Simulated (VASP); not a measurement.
The system is ScSiO.

```
Si O Sc
1.0
     3.19888    0.00000    0.00000
     0.00000    3.56269    0.00000
     0.00000    0.00000    7.83839
Si O Sc
2 2 2
Direct
  0.25000 0.25000 0.16758
  0.75000 0.75000 0.83242
  0.75000 0.75000 0.46790
  0.25000 0.25000 0.53210
  0.75000 0.25000 0.39341
  0.25000 0.75000 0.60659
```

Base run:

| Property | Result |
| --- | --- |
| Program | VASP 6.6.1 |
| Functional | PBEsol |
| Potentials or basis | VASP PAW PBE potentials, release 64 (Si, O, Sc_sv) |
| Cutoff | 600 eV |
| k mesh | 6 × 5 × 3 |
| Occupations | fermi-dirac, width 0.1 eV |
| Spin | no spin polarisation |

Its results: band gap on the k mesh zero (bands 21 and 22 overlap by 2.33 eV); pressure 40.1 GPa; largest force 5.903 eV/Å.

The run is repeated on the same cell with these changes: functional from PBEsol to revPBE. What comes out?

Band gap on the k mesh zero (bands 21 and 22 overlap by 2.35 eV); pressure 47.3 GPa; largest force 6.245 eV/Å.

revPBE binds less tightly than PBEsol, so the same cell stands under more pressure.

Caveats: the PAW data sets were made with another functional, which shifts forces and pressure a little; the stress differs along the axes, from 37 to 44 GPa (at least some runs); the stress differs along the axes, from 44 to 51 GPa (at least some runs).

Wall time of the runs with 6 atoms in the input: PBEsol single point, 68 s; revPBE single point, 71 s. They ran on one MPI rank of Intel Xeon 8481C. Launch command: `mpirun -np 1 vasp_std > vasp.out`. The times give a sense of scale, and aren't a controlled comparison. The hosts were shared with other jobs.
